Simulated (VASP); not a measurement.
A run of VASP 6.6.1 is set up as follows.

INCAR

```
SYSTEM = Mn2S3
ALGO = Normal ; EDIFF = 1E-6
ENCUT = 500 ; GGA = PE
GGA_COMPAT = .False. ; ISIF = 2
ISMEAR = 0 ; ISPIN = 2
LASPH = .True. ; LCHARG = .True.
LELF = .True. ; LMAXMIX = 4
LORBIT = 11 ; LREAL = .False.
LVHAR = .True. ; LWAVE = .False.
MAGMOM = 4 4 0 0 0 ; NBANDS = 34
NELM = 200 ; PREC = Accurate
SIGMA = 0.15
```

File KPOINTS:

```
k-points
0
Gamma
  3 3 2
  0 0 0
```

POSCAR

```
Mn2S3
1.0
    4.3397767338      0.0000000027      0.0000000000
   -2.1698883692      3.7583568969      0.0000000000
    0.0000000000      0.0000000000      6.7527563144
Mn S
2 3
Direct
    0.3333333333      0.6666666667      0.5000000000
    0.6666666667      0.3333333333      0.5000000000
    0.0000000000      0.0000000000      0.1595937621
    0.0000000000      0.0000000000      0.8404062379
    0.0000000000      0.0000000000      0.5000000000
```

Potentials or basis: VASP PAW PBE potentials, release 64 (Mn_pv, S).

Run with:

```sh
$ cat potpaw_PBE.64/Mn_pv/POTCAR potpaw_PBE.64/S/POTCAR > POTCAR
$ mpirun -np 1 vasp_std > vasp.out
```

Task: What does it give for the largest force?

Result: 0.031 eV/Å.

Task: Predict the net moment.

Result: 7.68 μB per cell.

Stress tensor (GPa, compression positive):
```
 0.10  0.00  0.00
 0.00  0.10  0.00
 0.00  0.00 -0.17
```

Caveat: the k points lie up to 0.56 Å⁻¹ apart; the run started ferromagnetic, and an antiferromagnetic order may lie lower in energy.

Run time: the PBE single point behind this (5 atoms in its input) took 71 s of wall time on one MPI rank of Intel Xeon 8481C. The host was shared with other jobs.
